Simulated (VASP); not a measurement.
CmC, 2 atoms in the cell. It takes space group Pm-3m (No. 221, cubic). The conventional cell has a = 3.029 Å, b = 3.029 Å, c = 3.029 Å, α = 90.00°, β = 90.00°, γ = 90.00°. Within 3.5 Å of Cm (site symmetry m-3m) lie 8 C at 2.62 Å and 6 Cm at 3.03 Å. Within 3.5 Å of C (site symmetry m-3m) lie 8 Cm at 2.62 Å and 6 C at 3.03 Å. 

| Item | Value |
| --- | --- |
| Program | VASP 6.6.1 |
| Task | single point |
| Functional | PBEsol |
| Potentials or basis | VASP PAW PBE potentials, release 64 (Cm, C) |
| Cutoff | 520 eV |
| k mesh | 10 × 10 × 10 |
| Occupations | gaussian, width 0.05 eV |
| Spin | collinear spin |
| Starting moments | [6.68, 0.0] μB |
| Dipole correction | no |
| k mesh for the DOS | 15 × 15 × 15 |
| Occupations for the DOS | tetrahedron |
| Further INCAR settings | ALGO = Normal; EDIFF = 1e-06 |

Potentials or basis: VASP PAW PBE potentials, release 64 (Cm, C).

Command:

```sh
$ cat potpaw_PBE.64/Cm/POTCAR potpaw_PBE.64/C/POTCAR > POTCAR
$ cp INCAR.step1 INCAR
$ cp KPOINTS.step1 KPOINTS
$ mpirun -np 1 vasp_std > vasp.out
$ cp INCAR.step2 INCAR
$ cp KPOINTS.step2 KPOINTS
$ mpirun -np 1 vasp_std > vasp.out
```

Hardware: 1 thread of Intel(R) Xeon(R) Platinum 8259CL CPU @ 2.50GHz (Skylake/Cascade Lake), on a shared host.

**Question.** How long does it take, and how much memory?

**Answer.** Run time: 2.6 min on 1 thread of Intel(R) Xeon(R) Platinum 8259CL CPU @ 2.50GHz (Skylake/Cascade Lake), with other jobs on the host, peak memory 0.24 GiB. Counts: k points 120.
